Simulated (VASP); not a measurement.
# PbO (R3m) in VASP: single point with r2SCAN

Aim: the single point of PbO with r2SCAN.

All numbers are computed with VASP 6.6.1; they aren't measurements. Logs are shortened: lines on timing, memory, paths and dates and some standing lists are left out, and cuts for length are marked.

### Step 1. The cell of the first run

Symmetry: R3m, No. 160, trigonal system. Conventional cell: a = 3.894 Å, b = 3.894 Å, c = 10.095 Å, α = 90.00°, β = 90.00°, γ = 120.00°. Within 3.2 Å of Pb (site symmetry 3m) lie 4 O at 2.42 to 2.48 Å. Within 3.2 Å of O (site symmetry 3m) lie 4 Pb at 2.42 to 2.48 Å.

### Step 2. Single point, r2SCAN (epitaxial 111 strain -1.6%)

POSCAR reads:

```
PbO
1.0
    0.1071149973      2.8605516156      2.8605516156
    2.8605516156      0.1071149973      2.8605516156
    2.8605516156      2.8605516156      0.1071149973
Pb O
1 1
Direct
    0.0021159900      0.0021159900      0.0021159900
    0.2478840100      0.2478840100      0.2478840100
```

INCAR.step1 reads:

```
SYSTEM = PbO
PREC     = Accurate       ! precision mode
ENCUT    = 660            ! plane-wave cutoff, eV
ISMEAR   = 0              ! smearing method
SIGMA    = 0.01           ! smearing width, eV
LREAL    = .FALSE.        ! projectors in reciprocal space
LASPH    = .TRUE.         ! aspherical terms in the spheres
NELM     = 120            ! most SCF steps
NBANDS   = 17             ! bands
GGA      = PE             ! functional
ALGO     = Normal         ! electronic algorithm
EDIFF    = 1E-5           ! SCF threshold, eV
LWAVE    = .TRUE.         ! write WAVECAR
LCHARG   = .FALSE.        ! write CHGCAR
GGA_COMPAT= .FALSE.
```

INCAR.step2 reads:

```
SYSTEM = PbO
PREC     = Accurate       ! precision mode
ENCUT    = 660            ! plane-wave cutoff, eV
EDIFF    = 1E-6           ! SCF threshold, eV
ISMEAR   = 0              ! smearing method
SIGMA    = 0.01           ! smearing width, eV
LREAL    = .FALSE.        ! projectors in reciprocal space
LASPH    = .TRUE.         ! aspherical terms in the spheres
NELM     = 120            ! most SCF steps
ALGO     = Normal         ! electronic algorithm
ISIF     = 2              ! what is computed and relaxed
LWAVE    = .FALSE.        ! write WAVECAR
LCHARG   = .FALSE.        ! write CHGCAR
METAGGA  = R2SCAN         ! meta-GGA
LMIXTAU  = .TRUE.       
NBANDS   = 17             ! bands
ISTART   = 1            
GGA_COMPAT= .FALSE.
```

KPOINTS reads:

```
regular mesh
0
G
  8 8 8
  0 0 0
```

Potentials or basis: VASP PAW PBE potentials, release 64 (Pb_d, O).

Command:

```sh
cat potpaw_PBE.64/Pb_d/POTCAR potpaw_PBE.64/O/POTCAR > POTCAR
cp INCAR.step1 INCAR
mpirun -np 1 vasp_std > vasp.out
cp INCAR.step2 INCAR
mpirun -np 1 vasp_std > vasp.out
```

OUTCAR:

```text
SYSTEM = PbO
   PREC = Accurate
   ENCUT = 660
   EDIFF = 1E-6
   ISMEAR = 0
   LREAL = .FALSE.
   LASPH = .TRUE.
   NELM = 120
   ISIF = 2
   METAGGA = R2SCAN
   ISTART = 1

 ion  position               nearest neighbor table
   1  0.002  0.002  0.002-   2 2.42   2 2.42   2 2.42   2 2.48
   2  0.248  0.248  0.248-   1 2.42   1 2.42   1 2.42   1 2.48

  LATTYP: Found a trigonal (rhomboedric) cell.
 ALAT       =     4.0468487387
 COS(alpha) =     0.5370690427

  Lattice vectors:

 A1 = (   0.1071149973,   2.8605516156,   2.8605516156)
 A2 = (   2.8605516156,   0.1071149973,   2.8605516156)
 A3 = (   2.8605516156,   2.8605516156,   0.1071149973)

Analysis of symmetry for initial positions (statically):
=====================================================================
 Subroutine PRICEL returns:
 Original cell was already a primitive cell.

 Routine SETGRP: Setting up the symmetry group for a
 trigonal (rhombohedral) supercell.

 Subroutine GETGRP returns: Found  6 space group operations
 (whereof  6 operations were pure point group operations)
 out of a pool of 12 trial point group operations.

The static configuration has the point symmetry C_3v.

Analysis of symmetry for dynamics (positions and initial velocities):
=====================================================================
 Subroutine PRICEL returns:
 Original cell was already a primitive cell.

 Routine SETGRP: Setting up the symmetry group for a
 trigonal (rhombohedral) supercell.

 Subroutine GETGRP returns: Found  6 space group operations
 (whereof  6 operations were pure point group operations)
 out of a pool of 12 trial point group operations.

The dynamic configuration has the point symmetry C_3v.

 Subroutine INISYM returns: Found  6 space group operations
 (whereof  6 operations are pure point group operations),
 and found     1 'primitive' translations

----------------------------------------------------------------------------------------

                                     Primitive cell

  volume of cell :      44.1861

  direct lattice vectors                    reciprocal lattice vectors
     0.107114997  2.860551616  2.860551616    -0.184928660  0.178253842  0.178253842
     2.860551616  0.107114997  2.860551616     0.178253842 -0.184928660  0.178253842
     2.860551616  2.860551616  0.107114997     0.178253842  0.178253842 -0.184928660

  length of vectors
     4.046848739  4.046848739  4.046848739     0.312645924  0.312645924  0.312645924

[... 67 lines left out ...]
   ions per type =               1   1
   NGX,Y,Z   is equivalent  to a cutoff of  14.79, 14.79, 14.79 a.u.
   NGXF,Y,Z  is equivalent  to a cutoff of  29.58, 29.58, 29.58 a.u.
 SYSTEM =  PbO
   PREC   = accura    normal or accurate (medium, high low for compatibility)
   ISTART =      1    job   : 0-new  1-cont  2-samecut
   ICHARG =      0    charge: 1-file 2-atom 10-const
   ISPIN  =      1    spin polarized calculation?
   LNONCOLLINEAR =      F non collinear calculations
   LSORBIT =      F    spin-orbit coupling
   LASPH  =      T    aspherical Exc in radial PAW
   ENCUT  =  660.0 eV  48.51 Ry    6.96 a.u.   8.48  8.48  8.48*2*pi/ulx,y,z
   NELM   =    120;   NELMIN=  2; NELMDL=  0     # of ELM steps
   EDIFF  = 0.1E-05   stopping-criterion for ELM
   LREAL  =      F    real-space projection
[... 7 lines left out ...]
   TEBEG  =    0.0;   TEEND  =   0.0 temperature during run
   PSTRESS=    0.0 pullay stress
   NELECT =      20.0000    total number of electrons
   NUPDOWN=      -1.0000    fix difference up-down
   EMIN   =  10.00;   EMAX   =-10.00  energy-range for DOS
   EFERMI =   0.00;   METHOD = LEGACY
   ISMEAR =     0;   SIGMA  =   0.01  broadening in eV -4-tet -1-fermi 0-gaus
   EFERMI_NEDOS =   21; number of points for ismear=-14 and -15
   IALGO  =     38    algorithm
   IMIX   =      4    mixing-type and parameters
     AMIX     =   0.40;   BMIX     =  1.00
     AMIX_MAG =   1.60;   BMIX_MAG =  1.00
  volume/ion in A,a.u.               =      22.09       149.09
  Fermi-wavevector in a.u.,A,eV,Ry     =   1.256964  2.375318 21.496640  1.579958
  Thomas-Fermi vector in A             =   2.390646
   LORBIT       =      0    0 simple, 1 ext, 2 COOP (PROOUT), +10 PAW based schemes
   METAGGA = R2SCAN    functional components
   LHFCALC =     F    Hartree Fock is set to
   AEXX    =    0.0000 exact exchange contribution
   IVDW    =     0    specifies the selected vdW correction
   LEPSILON=     F    determine dielectric tensor
   LRPA    =     F    only Hartree local field effects (RPA)
 non-spin polarized calculation
 Gauss-broadening in eV      SIGMA  =   0.01
  energy-cutoff  :      660.00
  volume of cell :       44.19
 maximum number of plane-waves:      1722
 NGX is ok and might be reduce to    36

 number of electron      20.0000001 magnetization

 Free energy of the ion-electron system (eV)
  ---------------------------------------------------
  ext. energy  EPLUGINS =         0.00000000
  ---------------------------------------------------
  free energy    TOTEN  =       -64.17686333 eV

  energy without entropy =      -64.17686333  energy(sigma->0) =      -64.17686333

 E-fermi :   4.4233     XC(G=0):  -9.8968

 val. band max:        4.3753715681   @ k =  -0.2500   0.5000   0.2500
 cond. band min:       5.0980129161   @ k =   0.5000   0.5000  -0.0000
 fundamental gap:      0.7226413480
 Fermi energy:         4.4232773988

 k-point     1 :       0.0000    0.0000    0.0000
  band No.  band energies     occupation
      1     -14.2881      2.00000
      2     -12.5672      2.00000
      3     -12.5625      2.00000
      4     -12.5625      2.00000
      5     -12.4648      2.00000
      6     -12.4648      2.00000
[... 457 lines left out ...]
      4     -12.4624      2.00000
      5     -12.4513      2.00000
      6     -12.1421      2.00000
[... 9 lines left out ...]
     16      16.4335      0.00000
     17      18.5289      0.00000

 [... further k-points ...]
[... 5 lines left out ...]
  --------------------------------------------------------------------------------------
  -------------------------------------------------------------------------------------
  Total       -0.1428515     -0.1428515     -0.1428515      0.0954642      0.0954642      0.0954642
  in kB       -5.1797568     -5.1797568     -5.1797568      3.4615053      3.4615053      3.4615053
  external PRESSURE =      -5.1797568 kB  Pullay stress =       0.0000000 kB

 VOLUME and BASIS-vectors are now :
 -----------------------------------------------------------------------------
  energy-cutoff  :      660.00
  volume of cell :       44.19
      direct lattice vectors                 reciprocal lattice vectors
     0.107114997  2.860551616  2.860551616    -0.184928660  0.178253842  0.178253842
     2.860551616  0.107114997  2.860551616     0.178253842 -0.184928660  0.178253842
     2.860551616  2.860551616  0.107114997     0.178253842  0.178253842 -0.184928660

 POSITION                                       TOTAL-FORCE (eV/Angst)
 -----------------------------------------------------------------------------------
      0.01233      0.01233      0.01233         0.007827      0.007827      0.007827
      1.44472      1.44472      1.44472        -0.007827     -0.007827     -0.007827
 -----------------------------------------------------------------------------------
    total drift:                                0.000300      0.000300      0.000300

  FREE ENERGIE OF THE ION-ELECTRON SYSTEM (eV)
  ---------------------------------------------------
  free  energy   TOTEN  =       -64.1768633338 eV

  energy  without entropy=      -64.1768633338  energy(sigma->0) =      -64.17686333
```

OSZICAR.step1:

```text
N       E                     dE             d eps       ncg     rms          rms(c)
DAV:   1     0.192042637254E+03    0.19204E+03   -0.11598E+04  2210   0.155E+03
DAV:   2     0.420130348785E+01   -0.18784E+03   -0.17821E+03  2323   0.380E+02
DAV:   3    -0.125110947452E+02   -0.16712E+02   -0.16590E+02  2768   0.118E+02
DAV:   4    -0.128892011642E+02   -0.37811E+00   -0.37782E+00  2664   0.189E+01
DAV:   5    -0.129012033280E+02   -0.12002E-01   -0.12001E-01  3040   0.330E+00    0.909E+00
DAV:   6    -0.106764904497E+02    0.22247E+01   -0.16762E+01  3363   0.304E+01    0.532E+00
DAV:   7    -0.103795542377E+02    0.29694E+00   -0.24581E+00  2671   0.124E+01    0.161E+00
DAV:   8    -0.104446077926E+02   -0.65054E-01   -0.73849E-01  2301   0.788E+00    0.198E+00
DAV:   9    -0.103545421517E+02    0.90066E-01   -0.14763E-01  2398   0.407E+00    0.345E-01
DAV:  10    -0.103549785585E+02   -0.43641E-03   -0.10541E-02  2535   0.768E-01    0.127E-01
DAV:  11    -0.103549702482E+02    0.83103E-05   -0.72678E-04  2408   0.234E-01    0.439E-02
DAV:  12    -0.103549703088E+02   -0.60626E-07   -0.22861E-04  2814   0.106E-01    0.180E-02
DAV:  13    -0.103549697354E+02    0.57340E-06   -0.25931E-05  2382   0.557E-02
   1 F= -.10354970E+02 E0= -.10354970E+02  d E =-.102806E-12
```

Run time: 4.7 min. Hardware: 1 thread of Intel Xeon 8481C, shared host; peak memory 0.26 GiB.

Results:

| Quantity | Value |
| --- | --- |
| Free energy | -64.1769 eV |
| Pressure | -0.5 GPa |
| Largest force | 0.014 eV/Å |
| Band gap on the k mesh | 0.72 eV (least direct gap 0.95 eV) |

Forces on the atoms (eV/Å):
```
Pb   0.008  0.008  0.008
O   -0.008 -0.008 -0.008
```

Levels at points of the mesh, in eV from the valence-band top:
| k point | band 8 | band 9 | band 10 | band 11 | band 12 | band 13 |
| --- | --- | --- | --- | --- | --- | --- |
| (0.00, 0.00, 0.00) | -2.39 | -2.32 | -2.32 | 5.17 | 5.89 | 5.89 |
| (0.50, 0.00, 0.00) | -2.87 | -2.82 | -2.26 | 2.68 | 5.70 | 5.81 |
| (0.50, 0.50, 0.00) | -3.67 | -3.49 | -0.22 | 0.72 | 6.01 | 6.40 |
| (0.50, 0.50, 0.50) | -2.72 | -2.72 | -1.95 | 2.42 | 6.17 | 6.17 |

Caveat: the cell differs from its parent crystal (epitaxial 111 strain -1.6%); the structure was generated, so it needn't be the stable form of PbO; the PAW data sets were made with another functional, which shifts forces and pressure a little; spin-orbit coupling is left out, which moves the levels of the heavy elements. A k mesh can miss the band edges.
